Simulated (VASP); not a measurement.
# Al4GaRu2 (I4/m) in VASP: single point with PBE

Aim: the single point of Al4GaRu2 with PBE.

Everything below comes from runs of VASP 6.6.1. Logs are shortened: lines on timing, memory, paths and dates and some standing lists are left out, and cuts for length are marked.

## (1) The cell of the first run

Symmetry: I4/m, No. 87, tetragonal system. Conventional cell: a = 6.344 Å, b = 6.344 Å, c = 5.525 Å, α = 90.00°, β = 90.00°, γ = 90.00°. Al (site symmetry m) has 3 Ga at 2.59 to 3.35 Å and 4 Ru at 2.65 to 2.66 Å and 4 Al at 2.67 to 2.85 Å within 3.4 Å. Ga (site symmetry 4/m) has 12 Al at 2.59 to 3.35 Å and 8 Ru at 3.46 Å within 3.5 Å. Ru (site symmetry -4) has 8 Al at 2.65 to 2.66 Å and 2 Ru at 2.76 Å and 4 Ga at 3.46 Å within 3.5 Å.

The cell was generated, and may not be a known phase.

## (2) Single point, PBE

INCAR

```
  PREC = Accurate
  ENCUT = 500
  EDIFF = 1E-6
  ISMEAR = 0
  SIGMA = 0.2
  LREAL = False
  LASPH = True
  NELM = 120
  ALGO = Normal
  ISIF = 2
  LWAVE = False
  LCHARG = False
  GGA = PE
  NBANDS = 36
  GGA_COMPAT = False
```

KPOINTS

```
regular mesh
0
Gamma
  4 4 4
```

POSCAR

```
Al4GaRu2
1.0
   -3.1721322025      3.1721322025      2.7625287663
    3.1721322025     -3.1721322025      2.7625287663
    3.1721322025      3.1721322025     -2.7625287663
Al Ga Ru
4 1 2
Direct
    0.7886002781      0.2101471421     -0.0012525798
    0.7898528579      0.7886002781      0.5784531361
    0.2101471421      0.2113997219      0.4215468639
    0.2113997219      0.7898528579      1.0012525798
    0.5000000000      0.5000000000      0.0000000000
    0.2500000000      0.7500000000      0.5000000000
    0.7500000000      0.2500000000      0.5000000000
```

Potentials or basis: VASP PAW PBE potentials, release 64 (Al, Ga_d, Ru_pv).

Command:

```console
> cat potpaw_PBE.64/Al/POTCAR potpaw_PBE.64/Ga_d/POTCAR potpaw_PBE.64/Ru_pv/POTCAR > POTCAR
> mpirun -np 1 vasp_std > vasp.out
```

OUTCAR:

```text
PREC = Accurate
   ENCUT = 500
   EDIFF = 1E-6
   ISMEAR = 0
   LREAL = False
   LASPH = True
   NELM = 120
   ISIF = 2
   GGA = PE

 ion  position               nearest neighbor table
   1  0.789  0.210  0.999-   5 2.59   7 2.65   6 2.65   6 2.66   7 2.66   3 2.67   2 2.67   4 2.85
                             4 2.85
   2  0.790  0.789  0.578-   5 2.59   7 2.65   6 2.65   6 2.66   7 2.66   4 2.67   1 2.67   3 2.85
                             3 2.85
   3  0.210  0.211  0.422-   5 2.59   6 2.65   7 2.65   7 2.66   6 2.66   1 2.67   4 2.67   2 2.85
                             2 2.85
   4  0.211  0.790  0.001-   5 2.59   7 2.65   6 2.65   7 2.66   6 2.66   2 2.67   3 2.67   1 2.85
                             1 2.85
   5  0.500  0.500  0.000-   1 2.59   4 2.59   2 2.59   3 2.59
   6  0.250  0.750  0.500-   3 2.65   4 2.65   1 2.65   2 2.65   2 2.66   1 2.66   4 2.66   3 2.66
                             7 2.76   7 2.76
   7  0.750  0.250  0.500-   2 2.65   1 2.65   4 2.65   3 2.65   3 2.66   4 2.66   1 2.66   2 2.66
                             6 2.76   6 2.76

  LATTYP: Found a body centered tetragonal cell.
 ALAT       =     6.3442644050
 C/A-ratio  =     0.8708744119

  Lattice vectors:

 A1 = (  -3.1721322025,   3.1721322025,   2.7625287663)
 A2 = (   3.1721322025,  -3.1721322025,   2.7625287663)
 A3 = (   3.1721322025,   3.1721322025,  -2.7625287663)

Analysis of symmetry for initial positions (statically):
=====================================================================
 Subroutine PRICEL returns:
 Original cell was already a primitive cell.

 Routine SETGRP: Setting up the symmetry group for a
 body centered tetragonal supercell.

 Subroutine GETGRP returns: Found  8 space group operations
 (whereof  8 operations were pure point group operations)
 out of a pool of 16 trial point group operations.

The static configuration has the point symmetry C_4h.

Analysis of symmetry for dynamics (positions and initial velocities):
=====================================================================
 Subroutine PRICEL returns:
 Original cell was already a primitive cell.

 Routine SETGRP: Setting up the symmetry group for a
 body centered tetragonal supercell.

 Subroutine GETGRP returns: Found  8 space group operations
 (whereof  8 operations were pure point group operations)
 out of a pool of 16 trial point group operations.

The dynamic configuration has the point symmetry C_4h.

 Subroutine INISYM returns: Found  8 space group operations
 (whereof  8 operations are pure point group operations),
 and found     1 'primitive' translations

----------------------------------------------------------------------------------------

                                     Primitive cell

  volume of cell :     111.1909

  direct lattice vectors                    reciprocal lattice vectors
    -3.172132202  3.172132202  2.762528766     0.000000000  0.157622687  0.180993590
     3.172132202 -3.172132202  2.762528766     0.157622687  0.000000000  0.180993590
     3.172132202  3.172132202 -2.762528766     0.157622687  0.157622687  0.000000000

  length of vectors
     5.268435309  5.268435309  5.268435309     0.240007481  0.240007481  0.222912141

  position of ions in fractional coordinates (direct lattice)
     0.788600278  0.210147142  0.998747420
     0.789852858  0.788600278  0.578453136
     0.210147142  0.211399722  0.421546864
     0.211399722  0.789852858  0.001252580
     0.500000000  0.500000000  0.000000000
     0.250000000  0.750000000  0.500000000
     0.750000000  0.250000000  0.500000000

  ion indices of the primitive-cell ions
   primitive index   ion index
                 1           1
                 2           2
                 3           3
                 4           4
                 5           5
                 6           6
                 7           7

----------------------------------------------------------------------------------------

 KPOINTS: regular mesh

Automatic generation of k-mesh.
 Grid dimensions read from file:
 generate k-points for:    4    4    4

 Generating k-lattice:

  Cartesian coordinates                     Fractional coordinates (reciprocal lattice)
     0.000000000  0.039405672  0.045248398     0.250000000  0.000000000  0.000000000
     0.039405672  0.000000000  0.045248398     0.000000000  0.250000000  0.000000000
     0.039405672  0.039405672  0.000000000     0.000000000  0.000000000  0.250000000

  Length of vectors
     0.060001870  0.060001870  0.055728035

  Shift w.r.t. Gamma in fractional coordinates (k-lattice)
     0.000000000  0.000000000  0.000000000

 Subroutine IBZKPT returns following result:
 ===========================================

 Found     14 irreducible k-points:

 Following reciprocal coordinates:
            Coordinates               Weight
  0.000000  0.000000  0.000000      1.000000
  0.250000 -0.000000  0.000000      8.000000
  0.500000 -0.000000  0.000000      4.000000
  0.250000  0.250000  0.000000      8.000000
  0.500000  0.250000  0.000000      8.000000
 -0.250000  0.500000  0.000000      8.000000
 -0.250000  0.250000  0.000000      4.000000
  0.500000  0.500000  0.000000      2.000000
  0.250000  0.250000  0.250000      2.000000
 -0.250000  0.250000  0.250000      4.000000
  0.500000  0.500000  0.250000      4.000000
 -0.250000  0.500000  0.250000      8.000000
 -0.250000 -0.250000  0.250000      2.000000
  0.500000  0.500000  0.500000      1.000000
   k-points           NKPTS =     14   k-points in BZ     NKDIM =     14   number of bands    NBANDS=     36
   number of dos      NEDOS =    301   number of ions     NIONS =      7
   total plane-waves  NPLWV =  64000
   dimension x,y,z NGX =    40 NGY =   40 NGZ =   40
   dimension x,y,z NGXF=    80 NGYF=   80 NGZF=   80
   ions per type =               4   1   2
   NGX,Y,Z   is equivalent  to a cutoff of  12.62, 12.62, 12.62 a.u.
   NGXF,Y,Z  is equivalent  to a cutoff of  25.24, 25.24, 25.24 a.u.
 SYSTEM =  unknown system
   PREC   = accura    normal or accurate (medium, high low for compatibility)
   ISTART =      0    job   : 0-new  1-cont  2-samecut
   ICHARG =      2    charge: 1-file 2-atom 10-const
   ISPIN  =      1    spin polarized calculation?
   LNONCOLLINEAR =      F non collinear calculations
   LSORBIT =      F    spin-orbit coupling
   LASPH  =      T    aspherical Exc in radial PAW
   ENCUT  =  500.0 eV  36.75 Ry    6.06 a.u.   9.61  9.61  9.61*2*pi/ulx,y,z
   NELM   =    120;   NELMIN=  2; NELMDL= -5     # of ELM steps
   EDIFF  = 0.1E-05   stopping-criterion for ELM
   LREAL  =      F    real-space projection
   EDIFFG = 0.1E-04   stopping-criterion for IOM
   NSW    =      0    number of steps for IOM
   IBRION =     -1    ionic relax: 0-MD 1-quasi-New 2-CG
   NFREE  =      0    steps in history (QN), initial steepest desc. (CG)
   ISIF   =      2    stress and relaxation
   ISYM   =      2    0-nonsym 1-usesym 2-fastsym
   POTIM  = 0.5000    time-step for ionic-motion
   TEBEG  =    0.0;   TEEND  =   0.0 temperature during run
   PSTRESS=    0.0 pullay stress
   NELECT =      53.0000    total number of electrons
   NUPDOWN=      -1.0000    fix difference up-down
   EMIN   =  10.00;   EMAX   =-10.00  energy-range for DOS
   EFERMI =   0.00;   METHOD = LEGACY
   ISMEAR =     0;   SIGMA  =   0.20  broadening in eV -4-tet -1-fermi 0-gaus
   EFERMI_NEDOS =   21; number of points for ismear=-14 and -15
   IALGO  =     38    algorithm
   IMIX   =      4    mixing-type and parameters
     AMIX     =   0.40;   BMIX     =  1.00
     AMIX_MAG =   1.60;   BMIX_MAG =  1.00
  volume/ion in A,a.u.               =      15.88       107.19
  Fermi-wavevector in a.u.,A,eV,Ry     =   1.278823  2.416624 22.250798  1.635387
  Thomas-Fermi vector in A             =   2.411343
   LORBIT       =      0    0 simple, 1 ext, 2 COOP (PROOUT), +10 PAW based schemes
   GGA     = PE    functional components
   LHFCALC =     F    Hartree Fock is set to
   AEXX    =    0.0000 exact exchange contribution
   IVDW    =     0    specifies the selected vdW correction
   LEPSILON=     F    determine dielectric tensor
   LRPA    =     F    only Hartree local field effects (RPA)
 non-spin polarized calculation
 Gauss-broadening in eV      SIGMA  =   0.20
  energy-cutoff  :      500.00
  volume of cell :      111.19
 maximum number of plane-waves:      2842
 NGX is ok and might be reduce to    40

 number of electron      52.9999995 magnetization

 Free energy of the ion-electron system (eV)
  ---------------------------------------------------
  ext. energy  EPLUGINS =         0.00000000
  ---------------------------------------------------
  free energy    TOTEN  =       -37.61285555 eV

  energy without entropy =      -37.45935874  energy(sigma->0) =      -37.53610715

 E-fermi :   8.3985     XC(G=0): -11.2831

 val. band max:        8.3759874011   @ k =   0.5000  -0.0000   0.0000
 cond. band min:       8.4207024709   @ k =  -0.2500   0.2500   0.0000
 fundamental gap:      0.0447150698
 Fermi energy:         8.3985448085

 k-point     1 :       0.0000    0.0000    0.0000
  band No.  band energies     occupation
      1     -33.9083      2.00000
      2     -33.6472      2.00000
      3     -33.6472      2.00000
      4     -33.6009      2.00000
      5     -33.6009      2.00000
      6     -33.4781      2.00000
[... 28 lines left out ...]
     35      12.6053      0.00000
     36      13.3060      0.00000

 k-point     2 :       0.2500   -0.0000    0.0000
  band No.  band energies     occupation
      1     -33.8468      2.00000
      2     -33.6406      2.00000
      3     -33.6406      2.00000
      4     -33.6079      2.00000
      5     -33.6079      2.00000
      6     -33.5426      2.00000
[... 28 lines left out ...]
     35      13.7566      0.00000
     36      13.9291      0.00000

 k-point     3 :       0.5000   -0.0000    0.0000
  band No.  band energies     occupation
      1     -33.6962      2.00000
      2     -33.6962      2.00000
      3     -33.6251      2.00000
      4     -33.6251      2.00000
      5     -33.6238      2.00000
      6     -33.6238      2.00000
[... 28 lines left out ...]
     35      13.3424      0.00000
     36      13.9575      0.00000

 k-point     4 :       0.2500    0.2500    0.0000
  band No.  band energies     occupation
      1     -33.6963      2.00000
      2     -33.6961      2.00000
      3     -33.6257      2.00000
      4     -33.6247      2.00000
      5     -33.6241      2.00000
      6     -33.6232      2.00000
[... 28 lines left out ...]
     35      13.0461      0.00000
     36      13.4029      0.00000

 k-point     5 :       0.5000    0.2500    0.0000
  band No.  band energies     occupation
      1     -33.8471      2.00000
      2     -33.6422      2.00000
      3     -33.6405      2.00000
      4     -33.6079      2.00000
      5     -33.6070      2.00000
      6     -33.5426      2.00000
[... 265 lines left out ...]
 k-point    12 :      -0.2500    0.5000    0.2500
  band No.  band energies     occupation
      1     -33.8474      2.00000
      2     -33.6421      2.00000
      3     -33.6421      2.00000
      4     -33.6071      2.00000
      5     -33.6070      2.00000
      6     -33.5426      2.00000
[... 28 lines left out ...]
     35      13.9130      0.00000
     36      14.2302      0.00000

 k-point    13 :      -0.2500   -0.2500    0.2500
  band No.  band energies     occupation
      1     -33.6965      2.00000
      2     -33.6960      2.00000
      3     -33.6255      2.00000
      4     -33.6255      2.00000
      5     -33.6234      2.00000
      6     -33.6234      2.00000
[... 28 lines left out ...]
     35      14.4348      0.00000
     36      14.4348      0.00000

 k-point    14 :       0.5000    0.5000    0.5000
  band No.  band energies     occupation
      1     -33.9092      2.00000
      2     -33.6495      2.00000
      3     -33.6495      2.00000
      4     -33.5999      2.00000
      5     -33.5999      2.00000
      6     -33.4782      2.00000
[... 28 lines left out ...]
     35      13.7694      0.00000
     36      14.8408      0.00000

------------------------ aborting loop because EDIFF is reached ----------------------------------------

  FORCE on cell =-STRESS in cart. coord.  units (eV):
  Direction    XX          YY          ZZ          XY          YZ          ZX
  --------------------------------------------------------------------------------------
  -------------------------------------------------------------------------------------
  Total        0.0738908      0.0738908      0.1427494     -0.0000000     -0.0000000      0.0000000
  in kB        1.0647112      1.0647112      2.0569104     -0.0000003     -0.0000000      0.0000000
  external PRESSURE =       1.3954442 kB  Pullay stress =       0.0000000 kB

 VOLUME and BASIS-vectors are now :
 -----------------------------------------------------------------------------
  energy-cutoff  :      500.00
  volume of cell :      111.19
      direct lattice vectors                 reciprocal lattice vectors
    -3.172132202  3.172132202  2.762528766     0.000000000  0.157622687  0.180993590
     3.172132202 -3.172132202  2.762528766     0.157622687  0.000000000  0.180993590
     3.172132202  3.172132202 -2.762528766     0.157622687  0.157622687  0.000000000

 POSITION                                       TOTAL-FORCE (eV/Angst)
 -----------------------------------------------------------------------------------
      1.33323      5.00309      0.00000        -0.025162      0.068298     -0.000000
      1.83096      1.83890      2.76253         0.068298      0.025162      0.000000
      1.34118      1.33323      0.00000        -0.068298     -0.025162     -0.000000
      1.83890     -1.83096      2.76253         0.025162     -0.068298      0.000000
      0.00000      0.00000      2.76253         0.000000      0.000000     -0.000000
      3.17213      0.00000      1.38126         0.000000      0.000000     -0.000000
      0.00000      3.17213      1.38126         0.000000     -0.000000     -0.000000
 -----------------------------------------------------------------------------------
    total drift:                               -0.000000     -0.000000      0.000000

  FREE ENERGIE OF THE ION-ELECTRON SYSTEM (eV)
  ---------------------------------------------------
  free  energy   TOTEN  =       -37.6128555488 eV

  energy  without entropy=      -37.4593587443  energy(sigma->0) =      -37.53610715
```

Run time: 57 s. Hardware: 1 thread of Intel Xeon (Emerald Rapids), shared host; peak memory 0.26 GiB.

Results:

```
Free energy            : -37.6129 eV
Pressure               : 0.1 GPa
Largest force          : 0.073 eV/Å
Band gap on the k mesh : zero (an odd number of electrons rules out a gap without spin polarisation)
```

Forces on the atoms (eV/Å):
```
Al  -0.025  0.068  0.000
Al   0.068  0.025  0.000
Al  -0.068 -0.025  0.000
Al   0.025 -0.068  0.000
Ga   0.000  0.000  0.000
Ru   0.000  0.000  0.000
Ru   0.000  0.000  0.000
```

Caveat: the k points lie up to 0.38 Å⁻¹ apart, too coarse for converged energies and pressures of a metal.

The gap in the log of VASP goes by the Fermi energy; the results here count the filled bands.